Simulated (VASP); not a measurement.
# Si2Ni (Fm-3m) in VASP: single point with PBE

Aim: the single point of Si2Ni with PBE.

Program: VASP 6.6.1. These are calculated values, not measurements. Logs are shortened: lines on timing, memory, paths and dates and some standing lists are left out, and cuts for length are marked.

## Step 1: The cell of the first run

The structure is cubic, space group Fm-3m (No. 225). Conventional cell: a = 5.443 Å, b = 5.443 Å, c = 5.443 Å, α = 90.00°, β = 90.00°, γ = 90.00°. Within 3.1 Å of Si (site symmetry -43m) lie 4 Ni at 2.36 Å and 6 Si at 2.72 Å. Ni (site symmetry m-3m) has 8 Si at 2.36 Å within 3.1 Å.

## Step 2: Single point, PBE

INCAR

```
SYSTEM = Si2Ni
PREC = Accurate ; ENCUT = 600
EDIFF = 1E-6 ; ISMEAR = 1
SIGMA = 0.1 ; LREAL = .False.
LASPH = .True. ; NELM = 120
ALGO = Normal ; ISIF = 2
LWAVE = .False. ; LCHARG = .True.
GGA = PE ; LELF = .True.
LVHAR = .True. ; NBANDS = 16
GGA_COMPAT = .False.
```

KPOINTS

```
Automatic mesh
0
Gamma
  12 12 12
  0 0 0
```

POSCAR

```
Si2Ni
1.0
    0.0000000000      2.7214382175      2.7214382175
    2.7214382175      0.0000000000      2.7214382175
    2.7214382175      2.7214382175      0.0000000000
Si Ni
2 1
Direct
    0.2500000000      0.2500000000      0.2500000000
    0.7500000000      0.7500000000      0.7500000000
    0.0000000000      0.0000000000      0.0000000000
```

Potentials or basis: VASP PAW PBE potentials, release 64 (Si, Ni).

Launch:

```
$ cat potpaw_PBE.64/Si/POTCAR potpaw_PBE.64/Ni/POTCAR > POTCAR
$ mpirun -np 1 vasp_std > vasp.out
```

OUTCAR:

```text
SYSTEM = Si2Ni
   PREC = Accurate
   ENCUT = 600
   EDIFF = 1E-6
   ISMEAR = 1
   LREAL = .False.
   LASPH = .True.
   NELM = 120
   ISIF = 2
   GGA = PE

 ion  position               nearest neighbor table
   1  0.250  0.250  0.250-   3 2.36   3 2.36   3 2.36   3 2.36   2 2.72   2 2.72   2 2.72   2 2.72
                             2 2.72   2 2.72
   2  0.750  0.750  0.750-   3 2.36   3 2.36   3 2.36   3 2.36   1 2.72   1 2.72   1 2.72   1 2.72
                             1 2.72   1 2.72
   3  0.000  0.000  0.000-   1 2.36   2 2.36   2 2.36   2 2.36   2 2.36   1 2.36   1 2.36   1 2.36

  LATTYP: Found a face centered cubic cell.
 ALAT       =     5.4428764350

  Lattice vectors:

 A1 = (   0.0000000000,   2.7214382175,   2.7214382175)
 A2 = (   2.7214382175,   0.0000000000,   2.7214382175)
 A3 = (   2.7214382175,   2.7214382175,   0.0000000000)

Analysis of symmetry for initial positions (statically):
=====================================================================
 Subroutine PRICEL returns:
 Original cell was already a primitive cell.

 Routine SETGRP: Setting up the symmetry group for a
 face centered cubic supercell.

 Subroutine GETGRP returns: Found 48 space group operations
 (whereof 48 operations were pure point group operations)
 out of a pool of 48 trial point group operations.

The static configuration has the point symmetry O_h .

Analysis of symmetry for dynamics (positions and initial velocities):
=====================================================================
 Subroutine PRICEL returns:
 Original cell was already a primitive cell.

 Routine SETGRP: Setting up the symmetry group for a
 face centered cubic supercell.

 Subroutine GETGRP returns: Found 48 space group operations
 (whereof 48 operations were pure point group operations)
 out of a pool of 48 trial point group operations.

The dynamic configuration has the point symmetry O_h .

 Subroutine INISYM returns: Found 48 space group operations
 (whereof 48 operations are pure point group operations),
 and found     1 'primitive' translations

----------------------------------------------------------------------------------------

                                     Primitive cell

  volume of cell :      40.3112

  direct lattice vectors                    reciprocal lattice vectors
     0.000000000  2.721438217  2.721438217    -0.183726383  0.183726383  0.183726383
     2.721438217  0.000000000  2.721438217     0.183726383 -0.183726383  0.183726383
     2.721438217  2.721438217  0.000000000     0.183726383  0.183726383 -0.183726383

  length of vectors
     3.848694836  3.848694836  3.848694836     0.318223430  0.318223430  0.318223430

  position of ions in fractional coordinates (direct lattice)
     0.250000000  0.250000000  0.250000000
     0.750000000  0.750000000  0.750000000
     0.000000000  0.000000000  0.000000000

  ion indices of the primitive-cell ions
   primitive index   ion index
                 1           1
                 2           2
                 3           3

----------------------------------------------------------------------------------------

 KPOINTS: Automatic mesh

Automatic generation of k-mesh.
 Grid dimensions read from file:
 generate k-points for:   12   12   12

 Generating k-lattice:

  Cartesian coordinates                     Fractional coordinates (reciprocal lattice)
    -0.015310532  0.015310532  0.015310532     0.083333333  0.000000000  0.000000000
     0.015310532 -0.015310532  0.015310532     0.000000000  0.083333333  0.000000000
     0.015310532  0.015310532 -0.015310532     0.000000000  0.000000000  0.083333333

  Length of vectors
     0.026518619  0.026518619  0.026518619

  Shift w.r.t. Gamma in fractional coordinates (k-lattice)
     0.000000000  0.000000000  0.000000000

 Subroutine IBZKPT returns following result:
 ===========================================

 Found     72 irreducible k-points:

 Following reciprocal coordinates:
            Coordinates               Weight
  0.000000  0.000000  0.000000      1.000000
  0.083333  0.000000  0.000000      8.000000
  0.166667  0.000000  0.000000      8.000000
  0.250000  0.000000  0.000000      8.000000
  0.333333  0.000000  0.000000      8.000000
  0.416667  0.000000  0.000000      8.000000
[... 16 lines left out ...]
  0.500000  0.166667  0.000000     24.000000
 -0.416667  0.166667  0.000000     24.000000
 [... further k-points ...]
   k-points           NKPTS =     72   k-points in BZ     NKDIM =     72   number of bands    NBANDS=     16
   number of dos      NEDOS =    301   number of ions     NIONS =      3
   total plane-waves  NPLWV =  32768
   dimension x,y,z NGX =    32 NGY =   32 NGZ =   32
   dimension x,y,z NGXF=    64 NGYF=   64 NGZF=   64
   ions per type =               2   1
   NGX,Y,Z   is equivalent  to a cutoff of  13.82, 13.82, 13.82 a.u.
   NGXF,Y,Z  is equivalent  to a cutoff of  27.65, 27.65, 27.65 a.u.
 SYSTEM =  Si2Ni
   PREC   = accura    normal or accurate (medium, high low for compatibility)
   ISTART =      0    job   : 0-new  1-cont  2-samecut
   ICHARG =      2    charge: 1-file 2-atom 10-const
   ISPIN  =      1    spin polarized calculation?
   LNONCOLLINEAR =      F non collinear calculations
   LSORBIT =      F    spin-orbit coupling
   LASPH  =      T    aspherical Exc in radial PAW
   ENCUT  =  600.0 eV  44.10 Ry    6.64 a.u.   7.69  7.69  7.69*2*pi/ulx,y,z
   NELM   =    120;   NELMIN=  2; NELMDL= -5     # of ELM steps
   EDIFF  = 0.1E-05   stopping-criterion for ELM
   LREAL  =      F    real-space projection
   EDIFFG = 0.1E-04   stopping-criterion for IOM
   NSW    =      0    number of steps for IOM
   IBRION =     -1    ionic relax: 0-MD 1-quasi-New 2-CG
   NFREE  =      0    steps in history (QN), initial steepest desc. (CG)
   ISIF   =      2    stress and relaxation
   ISYM   =      2    0-nonsym 1-usesym 2-fastsym
   POTIM  = 0.5000    time-step for ionic-motion
   TEBEG  =    0.0;   TEEND  =   0.0 temperature during run
   PSTRESS=    0.0 pullay stress
   NELECT =      18.0000    total number of electrons
   NUPDOWN=      -1.0000    fix difference up-down
   EMIN   =  10.00;   EMAX   =-10.00  energy-range for DOS
   EFERMI =   0.00;   METHOD = LEGACY
   ISMEAR =     1;   SIGMA  =   0.10  broadening in eV -4-tet -1-fermi 0-gaus
   EFERMI_NEDOS =   21; number of points for ismear=-14 and -15
   IALGO  =     38    algorithm
   IMIX   =      4    mixing-type and parameters
     AMIX     =   0.40;   BMIX     =  1.00
     AMIX_MAG =   1.60;   BMIX_MAG =  1.00
  volume/ion in A,a.u.               =      13.44        90.68
  Fermi-wavevector in a.u.,A,eV,Ry     =   1.251288  2.364591 21.302927  1.565721
  Thomas-Fermi vector in A             =   2.385242
   LORBIT       =      0    0 simple, 1 ext, 2 COOP (PROOUT), +10 PAW based schemes
   GGA     = PE    functional components
   LHFCALC =     F    Hartree Fock is set to
   AEXX    =    0.0000 exact exchange contribution
   IVDW    =     0    specifies the selected vdW correction
   LEPSILON=     F    determine dielectric tensor
   LRPA    =     F    only Hartree local field effects (RPA)
 non-spin polarized calculation
 Methfessel and Paxton  Order N= 1 SIGMA  =   0.10
  energy-cutoff  :      600.00
  volume of cell :       40.31
 maximum number of plane-waves:      1363
   NGX = 15   NGY = 15   NGZ = 15

 number of electron      17.9999999 magnetization

 Free energy of the ion-electron system (eV)
  ---------------------------------------------------
  ext. energy  EPLUGINS =         0.00000000
  ---------------------------------------------------
  free energy    TOTEN  =       -17.36548198 eV

  energy without entropy =      -17.36497795  energy(sigma->0) =      -17.36531397

 E-fermi :  10.1153     XC(G=0): -11.4932

 val. band max:       10.0957657669   @ k =  -0.4167   0.4167   0.0000
 cond. band min:      10.1195365305   @ k =   0.5000   0.3333   0.0000
 fundamental gap:      0.0237707636
 Fermi energy:        10.1153094038

 k-point     1 :       0.0000    0.0000    0.0000
  band No.  band energies     occupation
      1      -3.5056      2.00000
      2       5.0851      2.00000
      3       5.0851      2.00000
      4       5.0851      2.00000
      5       6.7565      2.00000
      6       6.7565      2.00000
[... 8 lines left out ...]
     15      14.8347      0.00000
     16      14.8347      0.00000

 k-point     2 :       0.0833    0.0000    0.0000
  band No.  band energies     occupation
      1      -3.4042      2.00000
      2       4.8674      2.00000
      3       5.1175      2.00000
      4       5.1175      2.00000
      5       6.7375      2.00000
      6       6.7375      2.00000
[... 8 lines left out ...]
     15      14.4810      0.00000
     16      14.6657      0.00000

 k-point     3 :       0.1667    0.0000    0.0000
  band No.  band energies     occupation
      1      -3.1017      2.00000
      2       4.2635      2.00000
      3       5.2064      2.00000
      4       5.2064      2.00000
      5       6.6968      2.00000
      6       6.6968      2.00000
[... 8 lines left out ...]
     15      14.5948      0.00000
     16      15.0779      0.00000

 k-point     4 :       0.2500    0.0000    0.0000
  band No.  band energies     occupation
      1      -2.6034      2.00000
      2       3.3638      2.00000
      3       5.3250      2.00000
      4       5.3250      2.00000
      5       6.6782      2.00000
      6       6.6782      2.00000
[... 8 lines left out ...]
     15      15.6003      0.00000
     16      16.2551      0.00000
[... 324 lines left out ...]
 k-point    22 :       0.4167    0.1667    0.0000
  band No.  band energies     occupation
      1      -1.3137      2.00000
      2       2.0976      2.00000
      3       5.2273      2.00000
      4       5.4170      2.00000
      5       5.9679      2.00000
      6       6.8000      2.00000
[... 8 lines left out ...]
     15      19.4144      0.00000
     16      19.7805      0.00000

 k-point    23 :       0.5000    0.1667    0.0000
  band No.  band energies     occupation
      1      -0.4414      2.00000
      2       1.0311      2.00000
      3       5.0406      2.00000
      4       5.5414      2.00000
      5       5.9329      2.00000
      6       6.7711      2.00000
[... 8 lines left out ...]
     15      19.5659      0.00000
     16      20.0737      0.00000

 k-point    24 :      -0.4167    0.1667    0.0000
  band No.  band energies     occupation
      1      -0.1441      2.00000
      2       0.6950      2.00000
      3       4.8478      2.00000
      4       5.6603      2.00000
      5       6.0473      2.00000
      6       6.6841      2.00000
[... 8 lines left out ...]
     15      18.1528      0.00000
     16      18.5087      0.00000

 [... further k-points ...]
[... 5 lines left out ...]
  --------------------------------------------------------------------------------------
  -------------------------------------------------------------------------------------
  Total       -0.0225608     -0.0225608     -0.0225608      0.0000000      0.0000000     -0.0000000
  in kB       -0.8966857     -0.8966857     -0.8966857      0.0000000      0.0000000     -0.0000000
  external PRESSURE =      -0.8966857 kB  Pullay stress =       0.0000000 kB

 VOLUME and BASIS-vectors are now :
 -----------------------------------------------------------------------------
  energy-cutoff  :      600.00
  volume of cell :       40.31
      direct lattice vectors                 reciprocal lattice vectors
     0.000000000  2.721438217  2.721438217    -0.183726383  0.183726383  0.183726383
     2.721438217  0.000000000  2.721438217     0.183726383 -0.183726383  0.183726383
     2.721438217  2.721438217  0.000000000     0.183726383  0.183726383 -0.183726383

 POSITION                                       TOTAL-FORCE (eV/Angst)
 -----------------------------------------------------------------------------------
      1.36072      1.36072      1.36072         0.000000     -0.000000      0.000000
      4.08216      4.08216      4.08216        -0.000000      0.000000     -0.000000
      0.00000      0.00000      0.00000         0.000000     -0.000000     -0.000000
 -----------------------------------------------------------------------------------
    total drift:                                0.000000     -0.000000      0.000000

  FREE ENERGIE OF THE ION-ELECTRON SYSTEM (eV)
  ---------------------------------------------------
  free  energy   TOTEN  =       -17.3654819834 eV

  energy  without entropy=      -17.3649779498  energy(sigma->0) =      -17.36531397
```

It took 39 s on 1 thread of Intel Xeon 8481C, shared host; peak memory 0.21 GiB.

What came out:

| Property | Result |
| --- | --- |
| Free energy | -17.3655 eV |
| Pressure | -0.1 GPa |
| Band gap on the k mesh | zero (bands 9 and 10 overlap by 2.14 eV) |

Spin polarisation is off, so any magnetic state and its effect on volume and gap are missing.

The gap in the log of VASP goes by the Fermi energy; the results here count the filled bands.